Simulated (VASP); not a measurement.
# Sr (P6_3/mmc) in VASP: a series of runs

Sr is run at these levels: PBE; tasks: single point.

All numbers are computed with VASP 6.6.1; they aren't measurements. Logs are shortened: lines on timing, memory, paths and dates and some standing lists are left out, and cuts for length are marked.

## Step 1: The cell of the first run

It takes space group P6_3/mmc (No. 194, hexagonal). Conventional cell: a = 4.432 Å, b = 4.432 Å, c = 7.283 Å, α = 90.00°, β = 90.00°, γ = 120.00°. Sr (site symmetry -6m2) has 12 Sr at 4.43 to 4.45 Å within 5.8 Å.

This isn't the form of Sr at room conditions, which is fcc.

## Step 2: Single point, PBE (61.95 Å³/atom)

Contents of INCAR:

```
SYSTEM = Sr
PREC     = Accurate       ! precision mode
ENCUT    = 520            ! plane-wave cutoff, eV
EDIFF    = 1E-7           ! SCF threshold, eV
ISMEAR   = 0              ! smearing method
SIGMA    = 0.15           ! smearing width, eV
LREAL    = .False.        ! projectors in reciprocal space
LASPH    = .True.         ! aspherical terms in the spheres
NELM     = 100            ! most SCF steps
ALGO     = Fast           ! electronic algorithm
ISIF     = 2              ! what is computed and relaxed
LWAVE    = .False.        ! write WAVECAR
LCHARG   = .False.        ! write CHGCAR
GGA      = PE             ! functional
NBANDS   = 17             ! bands
```

Contents of KPOINTS:

```
regular mesh
0
Gamma
  15 15 8
  0 0 0
```

Contents of POSCAR:

```
Sr
1.0
    4.4320600539      0.0000000000      0.0000000000
   -2.2160300269      3.8382765977      0.0000000000
    0.0000000000      0.0000000000      7.2833201736
Sr
2
Direct
    0.3333333333      0.6666666667      0.2500000000
    0.6666666667      0.3333333333      0.7500000000
```

Potentials or basis: VASP PAW PBE potentials, release 64 (Sr_sv).

The run is started by

```sh
$ cat potpaw_PBE.64/Sr_sv/POTCAR > POTCAR
$ mpirun -np 1 vasp_std > vasp.out
```

OUTCAR:

```text
SYSTEM = Sr
   PREC = Accurate
   ENCUT = 520
   EDIFF = 1E-7
   ISMEAR = 0
   LREAL = .False.
   LASPH = .True.
   NELM = 100
   ISIF = 2
   GGA = PE

 ion  position               nearest neighbor table
   1  0.333  0.667  0.250-   2 4.45   2 4.45   2 4.45   2 4.45   2 4.45   2 4.45
   2  0.667  0.333  0.750-   1 4.45   1 4.45   1 4.45   1 4.45   1 4.45   1 4.45

  LATTYP: Found a hexagonal cell.
 ALAT       =     4.4320600539
 C/A-ratio  =     1.6433261474

  Lattice vectors:

 A1 = (   4.4320600539,   0.0000000000,   0.0000000000)
 A2 = (  -2.2160300269,   3.8382765977,   0.0000000000)
 A3 = (   0.0000000000,   0.0000000000,   7.2833201736)

Analysis of symmetry for initial positions (statically):
=====================================================================
 Subroutine PRICEL returns:
 Original cell was already a primitive cell.

 Routine SETGRP: Setting up the symmetry group for a
 hexagonal supercell.

 Subroutine GETGRP returns: Found 24 space group operations
 (whereof 12 operations were pure point group operations)
 out of a pool of 24 trial point group operations.

The static configuration has the point symmetry D_3d.
 The point group associated with its full space group is D_6h.

Analysis of symmetry for dynamics (positions and initial velocities):
=====================================================================
 Subroutine PRICEL returns:
 Original cell was already a primitive cell.

 Routine SETGRP: Setting up the symmetry group for a
 hexagonal supercell.

 Subroutine GETGRP returns: Found 24 space group operations
 (whereof 12 operations were pure point group operations)
 out of a pool of 24 trial point group operations.

The dynamic configuration has the point symmetry D_3d.
 The point group associated with its full space group is D_6h.

 Subroutine INISYM returns: Found 24 space group operations
 (whereof 12 operations are pure point group operations),
 and found     1 'primitive' translations

----------------------------------------------------------------------------------------

                                     Primitive cell

  volume of cell :     123.9000

  direct lattice vectors                    reciprocal lattice vectors
     4.432060054  0.000000000  0.000000000     0.225628712  0.130266797  0.000000000
    -2.216030027  3.838276598  0.000000000     0.000000000  0.260533595  0.000000000
     0.000000000  0.000000000  7.283320174     0.000000000  0.000000000  0.137300019

  length of vectors
     4.432060054  4.432060054  7.283320174     0.260533595  0.260533595  0.137300019

  position of ions in fractional coordinates (direct lattice)
     0.333333333  0.666666667  0.250000000
     0.666666667  0.333333333  0.750000000

  ion indices of the primitive-cell ions
   primitive index   ion index
                 1           1
                 2           2

----------------------------------------------------------------------------------------

 KPOINTS: regular mesh

Automatic generation of k-mesh.
 Grid dimensions read from file:
 generate k-points for:   15   15    8

 Generating k-lattice:

  Cartesian coordinates                     Fractional coordinates (reciprocal lattice)
     0.015041914  0.008684453  0.000000000     0.066666667  0.000000000  0.000000000
     0.000000000  0.017368906  0.000000000     0.000000000  0.066666667  0.000000000
     0.000000000  0.000000000  0.017162502     0.000000000  0.000000000  0.125000000

  Length of vectors
     0.017368906  0.017368906  0.017162502

  Shift w.r.t. Gamma in fractional coordinates (k-lattice)
     0.000000000  0.000000000  0.000000000

 Subroutine IBZKPT returns following result:
 ===========================================

 Found    135 irreducible k-points:

 Following reciprocal coordinates:
            Coordinates               Weight
  0.000000  0.000000  0.000000      1.000000
  0.066667 -0.000000  0.000000      6.000000
  0.133333 -0.000000  0.000000      6.000000
  0.200000 -0.000000  0.000000      6.000000
  0.266667 -0.000000  0.000000      6.000000
  0.333333 -0.000000  0.000000      6.000000
[... 16 lines left out ...]
  0.333333  0.200000  0.000000     12.000000
  0.400000  0.200000  0.000000      6.000000
 [... further k-points ...]
   k-points           NKPTS =    135   k-points in BZ     NKDIM =    135   number of bands    NBANDS=     17
   number of dos      NEDOS =    301   number of ions     NIONS =      2
   total plane-waves  NPLWV =  69984
   dimension x,y,z NGX =    36 NGY =   36 NGZ =   54
   dimension x,y,z NGXF=    72 NGYF=   72 NGZF=  108
   ions per type =               2
   NGX,Y,Z   is equivalent  to a cutoff of  13.50, 13.50, 12.33 a.u.
   NGXF,Y,Z  is equivalent  to a cutoff of  27.01, 27.01, 24.65 a.u.
 SYSTEM =  Sr
   PREC   = accura    normal or accurate (medium, high low for compatibility)
   ISTART =      0    job   : 0-new  1-cont  2-samecut
   ICHARG =      2    charge: 1-file 2-atom 10-const
   ISPIN  =      1    spin polarized calculation?
   LNONCOLLINEAR =      F non collinear calculations
   LSORBIT =      F    spin-orbit coupling
   LASPH  =      T    aspherical Exc in radial PAW
   ENCUT  =  520.0 eV  38.22 Ry    6.18 a.u.   8.24  8.24 13.54*2*pi/ulx,y,z
   NELM   =    100;   NELMIN=  2; NELMDL= -5     # of ELM steps
   EDIFF  = 0.1E-06   stopping-criterion for ELM
   LREAL  =      F    real-space projection
   EDIFFG = 0.1E-05   stopping-criterion for IOM
   NSW    =      0    number of steps for IOM
   IBRION =     -1    ionic relax: 0-MD 1-quasi-New 2-CG
   NFREE  =      0    steps in history (QN), initial steepest desc. (CG)
   ISIF   =      2    stress and relaxation
   ISYM   =      2    0-nonsym 1-usesym 2-fastsym
   POTIM  = 0.5000    time-step for ionic-motion
   TEBEG  =    0.0;   TEEND  =   0.0 temperature during run
   PSTRESS=    0.0 pullay stress
   NELECT =      20.0000    total number of electrons
   NUPDOWN=      -1.0000    fix difference up-down
   EMIN   =  10.00;   EMAX   =-10.00  energy-range for DOS
   EFERMI =   0.00;   METHOD = LEGACY
   ISMEAR =     0;   SIGMA  =   0.15  broadening in eV -4-tet -1-fermi 0-gaus
   EFERMI_NEDOS =   21; number of points for ismear=-14 and -15
   IALGO  =     68    algorithm
   IMIX   =      4    mixing-type and parameters
     AMIX     =   0.40;   BMIX     =  1.00
     AMIX_MAG =   1.60;   BMIX_MAG =  1.00
  volume/ion in A,a.u.               =      61.95       418.06
  Fermi-wavevector in a.u.,A,eV,Ry     =   0.891376  1.684457 10.810531  0.794552
  Thomas-Fermi vector in A             =   2.013188
   LORBIT       =      0    0 simple, 1 ext, 2 COOP (PROOUT), +10 PAW based schemes
   GGA     = PE    functional components
   LHFCALC =     F    Hartree Fock is set to
   AEXX    =    0.0000 exact exchange contribution
   IVDW    =     0    specifies the selected vdW correction
   LEPSILON=     F    determine dielectric tensor
   LRPA    =     F    only Hartree local field effects (RPA)
 non-spin polarized calculation
 RMM-DIIS sequential band-by-band and
 Gauss-broadening in eV      SIGMA  =   0.15
  energy-cutoff  :      520.00
  volume of cell :      123.90
 maximum number of plane-waves:      3366
 NGX is ok and might be reduce to    36

 number of electron      20.0000000 magnetization

 Free energy of the ion-electron system (eV)
  ---------------------------------------------------
  ext. energy  EPLUGINS =         0.00000000
  ---------------------------------------------------
  free energy    TOTEN  =        -3.23370040 eV

  energy without entropy =       -3.20544611  energy(sigma->0) =       -3.21957326

 E-fermi :   1.2088     XC(G=0):  -6.9999

 val. band max:        1.2050186712   @ k =   0.2000   0.1333   0.0000
 cond. band min:       1.2114457747   @ k =   0.2667   0.0667   0.0000
 fundamental gap:      0.0064271034
 Fermi energy:         1.2087796707

 k-point     1 :       0.0000    0.0000    0.0000
  band No.  band energies     occupation
      1     -35.6606      2.00000
      2     -35.6531      2.00000
      3     -17.6838      2.00000
      4     -17.5810      2.00000
      5     -17.5810      2.00000
      6     -17.5638      2.00000
[... 9 lines left out ...]
     16       3.7287      0.00000
     17       4.2065      0.00000

 k-point     2 :       0.0667   -0.0000    0.0000
  band No.  band energies     occupation
      1     -35.6603      2.00000
      2     -35.6530      2.00000
      3     -17.6821      2.00000
      4     -17.5852      2.00000
      5     -17.5823      2.00000
      6     -17.5682      2.00000
[... 9 lines left out ...]
     16       3.7824      0.00000
     17       4.1000      0.00000

 k-point     3 :       0.1333   -0.0000    0.0000
  band No.  band energies     occupation
      1     -35.6594      2.00000
      2     -35.6525      2.00000
      3     -17.6769      2.00000
      4     -17.5971      2.00000
      5     -17.5860      2.00000
      6     -17.5804      2.00000
[... 9 lines left out ...]
     16       3.8231      0.00000
     17       3.9488      0.00000

 k-point     4 :       0.2000   -0.0000    0.0000
  band No.  band energies     occupation
      1     -35.6581      2.00000
      2     -35.6519      2.00000
      3     -17.6690      2.00000
      4     -17.6147      2.00000
      5     -17.5982      2.00000
      6     -17.5914      2.00000
[... 9 lines left out ...]
     16       3.8272      0.00000
     17       3.8723      0.00000
[... 343 lines left out ...]
      1     -35.6534      2.00000
      2     -35.6504      2.00000
      3     -17.6570      2.00000
      4     -17.6486      2.00000
      5     -17.6346      2.00000
      6     -17.6161      2.00000
[... 9 lines left out ...]
     16       4.4113      0.00000
     17       4.5585      0.00000

 k-point    23 :       0.3333    0.2000    0.0000
  band No.  band energies     occupation
      1     -35.6524      2.00000
      2     -35.6503      2.00000
      3     -17.6655      2.00000
      4     -17.6504      2.00000
      5     -17.6253      2.00000
      6     -17.6247      2.00000
[... 9 lines left out ...]
     16       4.3559      0.00000
     17       4.7864      0.00000

 k-point    24 :       0.4000    0.2000    0.0000
  band No.  band energies     occupation
      1     -35.6519      2.00000
      2     -35.6504      2.00000
      3     -17.6684      2.00000
      4     -17.6504      2.00000
      5     -17.6285      2.00000
      6     -17.6208      2.00000
[... 9 lines left out ...]
     16       4.4082      0.00000
     17       4.8622      0.00000

 [... further k-points ...]
[... 5 lines left out ...]
  --------------------------------------------------------------------------------------
  -------------------------------------------------------------------------------------
  Total       -0.8463457     -0.8463457     -0.8782064     -0.0000000      0.0000000      0.0000000
  in kB      -10.9442768    -10.9442768    -11.3562744     -0.0000000      0.0000000      0.0000000
  external PRESSURE =     -11.0816093 kB  Pullay stress =       0.0000000 kB

 VOLUME and BASIS-vectors are now :
 -----------------------------------------------------------------------------
  energy-cutoff  :      520.00
  volume of cell :      123.90
      direct lattice vectors                 reciprocal lattice vectors
     4.432060054  0.000000000  0.000000000     0.225628712  0.130266797  0.000000000
    -2.216030027  3.838276598  0.000000000     0.000000000  0.260533595  0.000000000
     0.000000000  0.000000000  7.283320174     0.000000000  0.000000000  0.137300019

 POSITION                                       TOTAL-FORCE (eV/Angst)
 -----------------------------------------------------------------------------------
     -0.00000      2.55885      1.82083         0.000000      0.000000      0.000000
      2.21603      1.27943      5.46249        -0.000000     -0.000000      0.000000
 -----------------------------------------------------------------------------------
    total drift:                               -0.000000      0.000000     -0.000000

  FREE ENERGIE OF THE ION-ELECTRON SYSTEM (eV)
  ---------------------------------------------------
  free  energy   TOTEN  =        -3.2337004045 eV

  energy  without entropy=       -3.2054461073  energy(sigma->0) =       -3.21957326
```

Wall time 3.4 min (1 thread of AMD EPYC 9R45 (Zen 5), shared host); peak memory 0.38 GiB.

Results:

```
Free energy            : -3.2337 eV
Pressure               : -1.1 GPa
Band gap on the k mesh : zero (bands 10 and 11 overlap by 0.29 eV)
```

## Step 3: Single point, PBE (61.95 Å³/atom)

Contents of INCAR:

```
SYSTEM = Sr
PREC     = Accurate       ! precision mode
ENCUT    = 520            ! plane-wave cutoff, eV
EDIFF    = 1E-6           ! SCF threshold, eV
ISMEAR   = 0              ! smearing method
SIGMA    = 0.15           ! smearing width, eV
LREAL    = .False.        ! projectors in reciprocal space
LASPH    = .True.         ! aspherical terms in the spheres
NELM     = 60             ! most SCF steps
ALGO     = Fast           ! electronic algorithm
ISIF     = 2              ! what is computed and relaxed
LWAVE    = .False.        ! write WAVECAR
LCHARG   = .True.         ! write CHGCAR
GGA      = PE             ! functional
LELF     = .True.         ! ELF
LVHAR    = .True.       
NBANDS   = 17             ! bands
```

KPOINTS is that of step 2.

Contents of POSCAR:

```
Sr
1.0
    4.1712157236      0.0000000000      0.0000000000
   -2.0856078618      3.6123787813      0.0000000000
    0.0000000000      0.0000000000      8.2227175560
Sr
2
Direct
    0.3333333333      0.6666666667      0.2500000000
    0.6666666667      0.3333333333      0.7500000000
```

Potentials or basis: VASP PAW PBE potentials, release 64 (Sr_sv).

The run is started by

```sh
$ cat potpaw_PBE.64/Sr_sv/POTCAR > POTCAR
$ mpirun -np 1 vasp_std > vasp.out
```

It took 2.3 min on 1 thread of AMD EPYC 9R45 (Zen 5), shared host; peak memory 0.37 GiB.

The run converged. Its results:

```
Free energy            : -3.0738 eV
Pressure               : -0.7 GPa
Band gap on the k mesh : zero (bands 10 and 11 overlap by 0.86 eV)
```

Stress tensor (GPa, compression positive):
```
 0.41  0.00  0.00
 0.00  0.41  0.00
 0.00  0.00 -3.04
```

Levels at points of the mesh, in eV from the Fermi level:
| k point | band 7 | band 8 | band 9 | band 10 | band 11 | band 12 | band 13 | band 14 |
| --- | --- | --- | --- | --- | --- | --- | --- | --- |
| (0.00, 0.00, 0.00) | -18.69 | -18.69 | -3.41 | -1.65 | -0.48 | 1.39 | 2.39 | 2.39 |
| (0.00, 0.00, 0.50) | -18.69 | -18.69 | -2.78 | -2.78 | 0.65 | 0.65 | 2.44 | 2.44 |
